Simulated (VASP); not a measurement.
Here is a VASP 6.6.1 calculation.

File INCAR:

```
SYSTEM = GaSi7O15
ALGO = Normal ; EDIFF = 1E-6
ENCUT = 520 ; GGA = PE
GGA_COMPAT = .FALSE. ; ISIF = 2
ISMEAR = 0 ; LASPH = .TRUE.
LCHARG = .TRUE. ; LELF = .TRUE.
LREAL = .FALSE. ; LVHAR = .TRUE.
LWAVE = .FALSE. ; NBANDS = 82
NELECT = 132.0 ; NELM = 120
PREC = Accurate ; SIGMA = 0.01
```

The input KPOINTS:

```
Automatic mesh
0
Gamma
  1 1 1
  0.25 0.25 0.25
```

Contents of POSCAR:

```
GaSi7O15
1.0
    0.0000000000      5.0813926900      7.0944098900
    5.0813926900      0.0000000000      7.0944098900
    5.0813926900      5.0813926900      0.0000000000
Si Ga O
7 1 15
Direct
    0.2458028216      0.2569978563      0.4961464952
    0.7297012162      0.7734343617      0.9929808490
    0.1218513642      0.6290806104      0.1061570557
    0.6191818823      0.1597178590      0.6143819468
    0.3943858695      0.8580621731      0.3852279900
    0.8801392546      0.3601761941      0.8880794662
    0.0187690637     -0.0078143003      0.2570311821
    0.5311679448      0.4351182685      0.7341539564
    0.0177250064      0.3575472169      0.6496753423
    0.4950490758      0.8929180056      0.1342539481
    1.1000487488      0.7793326609      0.2111578516
    0.3932667196      0.2508428537      0.5858315956
    0.8815408896      0.7334972740      1.1087559059
    0.1629866445      0.9297487470      0.4000750175
    0.6859497745      0.3703718859      0.9054669376
    0.0374196899      0.1465825676      0.0381828894
    0.5492435289      0.6228097623      0.4935279567
    0.3547011504      0.0204944149      0.4882631098
    0.8106515123      0.5554423544      0.9621388006
    0.2582778984      0.6074889417      0.8756440129
    0.7778274359      0.1171934160      0.3848403297
    0.2189665448      0.3998021941      0.2635874228
    0.7224430258      0.9264486980      0.7652948157
```

Potentials or basis: VASP PAW PBE potentials, release 64 (Si, Ga_d, O).

Launch:

```bash
$ cat potpaw_PBE.64/Si/POTCAR potpaw_PBE.64/Ga_d/POTCAR potpaw_PBE.64/O/POTCAR > POTCAR
$ mpirun -np 1 vasp_std > vasp.out
```

(1) What does it give for the largest force?

Answers

(1) 0.081 eV/Å.

Caveat: the cell carries a net charge on a neutralising background, which shifts energy and pressure.

Time and hardware: the PBE single point behind this (23 atoms in its input) took 4 min of wall time on one MPI rank of Intel Xeon (Emerald Rapids). The host was shared with other jobs.
